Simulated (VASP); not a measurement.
# Be2ZnSe (P-3m1) in VASP: notebook

Be2ZnSe is run at these levels: PBE; tasks: single point.

Program: VASP 6.6.1. These are calculated values, not measurements. Logs are shortened: lines on timing, memory, paths and dates and some standing lists are left out, and cuts for length are marked.

## Step 1: The cell of the first run

Symmetry: P-3m1, No. 164, trigonal system. Conventional cell: a = 3.670 Å, b = 3.670 Å, c = 5.134 Å, α = 90.00°, β = 90.00°, γ = 120.00°. Within 3.1 Å of Be (site symmetry 3m) lie 3 Zn at 2.33 Å and 3 Se at 2.65 Å and 3 Be at 2.87 Å. Within 3.1 Å of Zn (site symmetry -3m) lie 6 Be at 2.33 Å and 2 Se at 2.57 Å. Within 3.4 Å of Se (site symmetry -3m) lie 2 Zn at 2.57 Å and 6 Be at 2.65 Å.

## Step 2: Single point, PBE

INCAR reads:

```
SYSTEM = Be2ZnSe
ALGO = Normal ; EDIFF = 1E-6
ENCUT = 600 ; GGA = PE
GGA_COMPAT = .FALSE. ; ISIF = 2
ISMEAR = 0 ; LASPH = .TRUE.
LCHARG = .FALSE. ; LREAL = .FALSE.
LWAVE = .FALSE. ; NBANDS = 19
NELM = 120 ; PREC = Accurate
SIGMA = 0.2
```

KPOINTS reads:

```
k-points
0
G
  6 6 4
  0 0 0
```

POSCAR reads:

```
Be2ZnSe
1.0
    3.6703538352      0.0000000000      0.0000000000
   -1.8351769176      3.1786196621      0.0000000000
    0.0000000000      0.0000000000      5.1344758658
Be Zn Se
2 1 1
Direct
    0.6666666667      0.3333333333      0.6887334693
    0.3333333333      0.6666666667      0.3112665307
    0.0000000000      0.0000000000      0.5000000000
    0.0000000000      0.0000000000      0.0000000000
```

Potentials or basis: VASP PAW PBE potentials, release 64 (Be, Zn, Se).

On the command line:

```
> cat potpaw_PBE.64/Be/POTCAR potpaw_PBE.64/Zn/POTCAR potpaw_PBE.64/Se/POTCAR > POTCAR
> mpirun -np 1 vasp_std > vasp.out
```

OUTCAR:

```text
SYSTEM = Be2ZnSe
   EDIFF = 1E-6
   ENCUT = 600
   GGA = PE
   ISIF = 2
   ISMEAR = 0
   LASPH = .TRUE.
   LREAL = .FALSE.
   NELM = 120
   PREC = Accurate

 ion  position               nearest neighbor table
   1  0.667  0.333  0.689-   3 2.33   3 2.33   3 2.33
   2  0.333  0.667  0.311-   3 2.33   3 2.33   3 2.33
   3  0.000  0.000  0.500-   1 2.33   2 2.33   2 2.33   1 2.33   1 2.33   2 2.33   4 2.57   4 2.57

   4  0.000  0.000  0.000-   3 2.57   3 2.57

  LATTYP: Found a hexagonal cell.
 ALAT       =     3.6703538352
 C/A-ratio  =     1.3989048730

  Lattice vectors:

 A1 = (   3.6703538352,   0.0000000000,   0.0000000000)
 A2 = (  -1.8351769176,   3.1786196621,   0.0000000000)
 A3 = (   0.0000000000,   0.0000000000,   5.1344758658)

Analysis of symmetry for initial positions (statically):
=====================================================================
 Subroutine PRICEL returns:
 Original cell was already a primitive cell.

 Routine SETGRP: Setting up the symmetry group for a
 hexagonal supercell.

 Subroutine GETGRP returns: Found 12 space group operations
 (whereof 12 operations were pure point group operations)
 out of a pool of 24 trial point group operations.

The static configuration has the point symmetry D_3d.

Analysis of symmetry for dynamics (positions and initial velocities):
=====================================================================
 Subroutine PRICEL returns:
 Original cell was already a primitive cell.

 Routine SETGRP: Setting up the symmetry group for a
 hexagonal supercell.

 Subroutine GETGRP returns: Found 12 space group operations
 (whereof 12 operations were pure point group operations)
 out of a pool of 24 trial point group operations.

The dynamic configuration has the point symmetry D_3d.

 Subroutine INISYM returns: Found 12 space group operations
 (whereof 12 operations are pure point group operations),
 and found     1 'primitive' translations

----------------------------------------------------------------------------------------

                                     Primitive cell

  volume of cell :      59.9022

  direct lattice vectors                    reciprocal lattice vectors
     3.670353835  0.000000000  0.000000000     0.272453296  0.157300984  0.000000000
    -1.835176918  3.178619662  0.000000000     0.000000000  0.314601968  0.000000000
     0.000000000  0.000000000  5.134475866     0.000000000  0.000000000  0.194761846
[... 87 lines left out ...]
   EDIFF  = 0.1E-05   stopping-criterion for ELM
   LREAL  =      F    real-space projection
   EDIFFG = 0.1E-04   stopping-criterion for IOM
   NSW    =      0    number of steps for IOM
   IBRION =     -1    ionic relax: 0-MD 1-quasi-New 2-CG
   NFREE  =      0    steps in history (QN), initial steepest desc. (CG)
   ISIF   =      2    stress and relaxation
   ISYM   =      2    0-nonsym 1-usesym 2-fastsym
   POTIM  = 0.5000    time-step for ionic-motion
   TEBEG  =    0.0;   TEEND  =   0.0 temperature during run
   PSTRESS=    0.0 pullay stress
   NELECT =      22.0000    total number of electrons
   NUPDOWN=      -1.0000    fix difference up-down
   EMIN   =  10.00;   EMAX   =-10.00  energy-range for DOS
   EFERMI =   0.00;   METHOD = LEGACY
   ISMEAR =     0;   SIGMA  =   0.20  broadening in eV -4-tet -1-fermi 0-gaus
   EFERMI_NEDOS =   21; number of points for ismear=-14 and -15
   IALGO  =     38    algorithm
   IMIX   =      4    mixing-type and parameters
     AMIX     =   0.40;   BMIX     =  1.00
     AMIX_MAG =   1.60;   BMIX_MAG =  1.00
  volume/ion in A,a.u.               =      14.98       101.06
  Fermi-wavevector in a.u.,A,eV,Ry     =   1.172379  2.215476 18.700847  1.374474
  Thomas-Fermi vector in A             =   2.308809
   LORBIT       =      0    0 simple, 1 ext, 2 COOP (PROOUT), +10 PAW based schemes
   GGA     = PE    functional components
   LHFCALC =     F    Hartree Fock is set to
   AEXX    =    0.0000 exact exchange contribution
   IVDW    =     0    specifies the selected vdW correction
   LEPSILON=     F    determine dielectric tensor
   LRPA    =     F    only Hartree local field effects (RPA)
 non-spin polarized calculation
 Gauss-broadening in eV      SIGMA  =   0.20
  energy-cutoff  :      600.00
  volume of cell :       59.90
 maximum number of plane-waves:      2025
 NGX is ok and might be reduce to    30
   NGX = 15   NGY = 15   NGZ = 21

 number of electron      21.9999991 magnetization

 Free energy of the ion-electron system (eV)
  ---------------------------------------------------
  ext. energy  EPLUGINS =         0.00000000
  ---------------------------------------------------
  free energy    TOTEN  =       -10.79889326 eV

  energy without entropy =      -10.77638022  energy(sigma->0) =      -10.78763674

 E-fermi :   4.6334     XC(G=0): -10.1229

 val. band max:        4.6183881597   @ k =   0.0000   0.0000   0.5000
 cond. band min:       4.6357554891   @ k =   0.3333   0.0000   0.5000
 fundamental gap:      0.0173673294
 Fermi energy:         4.6334106866

 k-point     1 :       0.0000    0.0000    0.0000
  band No.  band energies     occupation
      1     -10.3574      2.00000
      2      -3.9021      2.00000
      3      -3.5367      2.00000
      4      -3.5367      2.00000
      5      -3.3076      2.00000
      6      -3.3076      2.00000
[... 505 lines left out ...]
      6      -3.3726      2.00000
[... 11 lines left out ...]
     18      13.8021      0.00000
     19      13.8658      0.00000

------------------------ aborting loop because EDIFF is reached ----------------------------------------

  FORCE on cell =-STRESS in cart. coord.  units (eV):
  Direction    XX          YY          ZZ          XY          YZ          ZX
  --------------------------------------------------------------------------------------
  -------------------------------------------------------------------------------------
  Total       -0.0456004     -0.0456004     -0.1000520      0.0000000      0.0000000     -0.0000000
  in kB       -1.2196535     -1.2196535     -2.6760460      0.0000000      0.0000000     -0.0000000
  external PRESSURE =      -1.7051176 kB  Pullay stress =       0.0000000 kB

 VOLUME and BASIS-vectors are now :
 -----------------------------------------------------------------------------
  energy-cutoff  :      600.00
  volume of cell :       59.90
      direct lattice vectors                 reciprocal lattice vectors
     3.670353835  0.000000000  0.000000000     0.272453296  0.157300984  0.000000000
    -1.835176918  3.178619662  0.000000000     0.000000000  0.314601968  0.000000000
     0.000000000  0.000000000  5.134475866     0.000000000  0.000000000  0.194761846

 POSITION                                       TOTAL-FORCE (eV/Angst)
 -----------------------------------------------------------------------------------
      1.83518      1.05954      3.53629         0.000000     -0.000000     -0.034402
     -0.00000      2.11908      1.59819        -0.000000      0.000000      0.034402
      0.00000      0.00000      2.56724        -0.000000      0.000000      0.000000
      0.00000      0.00000      0.00000        -0.000000      0.000000      0.000000
 -----------------------------------------------------------------------------------
    total drift:                                0.000000     -0.000000      0.000000

  FREE ENERGIE OF THE ION-ELECTRON SYSTEM (eV)
  ---------------------------------------------------
  free  energy   TOTEN  =       -10.7988932645 eV

  energy  without entropy=      -10.7763802193  energy(sigma->0) =      -10.78763674
```

OSZICAR:

```text
N       E                     dE             d eps       ncg     rms          rms(c)
DAV:   1     0.101066891751E+03    0.10107E+03   -0.10779E+04   912   0.138E+03
DAV:   2    -0.298481986904E+01   -0.10405E+03   -0.99386E+02   934   0.273E+02
DAV:   3    -0.110802042829E+02   -0.80954E+01   -0.79735E+01  1170   0.713E+01
DAV:   4    -0.112184805636E+02   -0.13828E+00   -0.13782E+00  1062   0.825E+00
DAV:   5    -0.112190443692E+02   -0.56381E-03   -0.56373E-03  1112   0.567E-01    0.600E+00
DAV:   6    -0.108537673942E+02    0.36528E+00   -0.18392E+00  1159   0.361E+01    0.409E+00
DAV:   7    -0.108065004819E+02    0.47267E-01   -0.24958E-01  1211   0.913E+00    0.203E+00
DAV:   8    -0.107988296682E+02    0.76708E-02   -0.34455E-02  1019   0.117E+00    0.341E-01
DAV:   9    -0.107988721875E+02   -0.42519E-04   -0.34370E-03  1174   0.107E+00    0.652E-02
DAV:  10    -0.107988786145E+02   -0.64270E-05   -0.53758E-04  1011   0.253E-01    0.350E-02
DAV:  11    -0.107988886177E+02   -0.10003E-04   -0.57399E-05  1079   0.717E-02    0.911E-03
DAV:  12    -0.107988929720E+02   -0.43543E-05   -0.10756E-05  1031   0.488E-02    0.564E-03
DAV:  13    -0.107988932645E+02   -0.29244E-06   -0.30928E-06   997   0.305E-02
   1 F= -.10798893E+02 E0= -.10787637E+02  d E =-.225130E-01
```

It took 46 s on 1 thread of Intel Xeon 8481C, shared host; peak memory 0.2 GiB.

Results:

- Free energy: -10.7989 eV
- Pressure: -0.2 GPa
- Largest force: 0.034 eV/Å
- Band gap on the k mesh: zero (bands 11 and 12 overlap by 3.76 eV)

Forces on the atoms (eV/Å):
```
Be   0.000  0.000 -0.034
Be   0.000  0.000  0.034
Zn   0.000  0.000  0.000
Se   0.000  0.000  0.000
```

## Step 3: Single point, PBE

INCAR is that of step 2.

KPOINTS is that of step 2.

POSCAR reads:

```
Be2ZnSe
1.0
    3.6887195682      0.0000000000      0.0000000000
   -1.8443597841      3.1945248535      0.0000000000
    0.0000000000      0.0000000000      5.0775853506
Be Zn Se
2 1 1
Direct
    0.3333333333      0.6666666667      0.3210160738
    0.6666666667      0.3333333333      0.6789839262
    0.0000000000      0.0000000000      0.5000000000
    0.0000000000      0.0000000000      0.0000000000
```

Potentials or basis: VASP PAW PBE potentials, release 64 (Be, Zn, Se).

On the command line:

```
> cat potpaw_PBE.64/Be/POTCAR potpaw_PBE.64/Zn/POTCAR potpaw_PBE.64/Se/POTCAR > POTCAR
> mpirun -np 1 vasp_std > vasp.out
```

Run time: 27 s. Hardware: 1 thread of Intel Xeon 8481C, shared host; peak memory 0.2 GiB.

It converged, with:

```
Free energy            : -10.8004 eV
Pressure               : 0.3 GPa
Band gap on the k mesh : zero (bands 11 and 12 overlap by 3.80 eV)
```

Stress tensor (GPa, compression positive):
```
0.14 0.00 0.00
0.00 0.14 0.00
0.00 0.00 0.52
```

Levels at points of the mesh, in eV from the Fermi level:
| k point | band 7 | band 8 | band 9 | band 10 | band 11 | band 12 | band 13 | band 14 | band 15 | band 16 |
| --- | --- | --- | --- | --- | --- | --- | --- | --- | --- | --- |
| (0.00, 0.00, 0.00) | -6.62 | -6.52 | -1.86 | -1.86 | 2.10 | 2.82 | 2.82 | 4.26 | 4.26 | 4.91 |
| (0.50, 0.00, 0.00) | -6.89 | -5.27 | -4.24 | -3.33 | -2.75 | 0.10 | 1.73 | 2.83 | 4.24 | 5.25 |
| (0.00, 0.00, 0.50) | -7.96 | -1.46 | -1.46 | -1.27 | 0.14 | 2.36 | 2.36 | 3.34 | 3.85 | 3.85 |
| (0.50, 0.00, 0.50) | -6.84 | -5.76 | -4.87 | -2.56 | -0.47 | 0.67 | 0.95 | 3.01 | 4.73 | 5.81 |

The gap in the log of VASP goes by the Fermi energy; the results here count the filled bands.